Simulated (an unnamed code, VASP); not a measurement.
# Two plane-wave programs on BiB

Contents of INCAR:

```
ALGO = Normal ; EDIFF = 1E-6
ENCUT = 500 ; GGA = CA
GGA_COMPAT = False ; ISIF = 2
ISMEAR = 0 ; LASPH = True
LCHARG = False ; LREAL = False
LWAVE = False ; NBANDS = 16
NELM = 120 ; PREC = Accurate
SIGMA = 0.05
```

The input KPOINTS:

```
k-points
0
Gamma
  6 6 6
```

POSCAR

```
BiB
1.0
    0.0000000000      2.8457594768      2.8457594768
    2.8457594768      0.0000000000      2.8457594768
    2.8457594768      2.8457594768      0.0000000000
B Bi
1 1
Direct
    0.0000000000      0.0000000000      0.0000000000
    0.2500000000      0.2500000000      0.2500000000
```

Input for the unnamed code:

```yaml
crystal:
  lattice:
    - [0.0, 2.8457594768, 2.8457594768]
    - [2.8457594768, 0.0, 2.8457594768]
    - [2.8457594768, 2.8457594768, 0.0]
  atoms:
    - { symbol: B, position: [0.0, 0.0, 0.0] }
    - { symbol: Bi, position: [0.25, 0.25, 0.25] }
basis:
  ecutwfc: 420
kpoints:
  mp_grid: { grid: [6, 6, 6] }
hamiltonian:
  xc: lda
scf:
  occupations: { method: gaussian, width: 0.05 }
output:
  forces: true
  stress: true
  eigenvalues: true
```

Alike in both runs: task single point; functional LDA; k mesh 6 × 6 × 6; occupations gaussian, width 0.05 eV; no spin polarisation.

|  | VASP | unnamed code |
| --- | --- | --- |
| version | VASP 6.6.1 | unnamed code |
| potentials or method | VASP PAW LDA potentials, release 64 (B, Bi_d) | scalar-relativistic, plane waves, PAW |
| plane-wave cutoff (eV) | 500 | 420 |
| valence electrons in the cell | 18 | 18 |

```tsv
	VASP	unnamed code	unnamed code less VASP
gap on the k mesh at the Fermi level (eV)	none	none	-
pressure (GPa)	-9.3	-9.3	-0.01
```

LDA's correlation is that of Perdew and Zunger in VASP and of Perdew and Wang (1992) in the unnamed code. A gap of «none» marks a metal or a gap that the smearing closes.

Neither program's run includes spin-orbit coupling.

Run times:

- unnamed code: 1.9 s of wall time on 1 thread of an Arm Neoverse N1, started by `dft run input.yaml --threads 1 --pin off --max-ram 1228MiB --backend cpu --events-out ev --progress --plain --runs-dir out`.

Each time is that of a single run on a shared host, so it is rough. A run may also have computed things that aren't shown. The unnamed code was a development build.
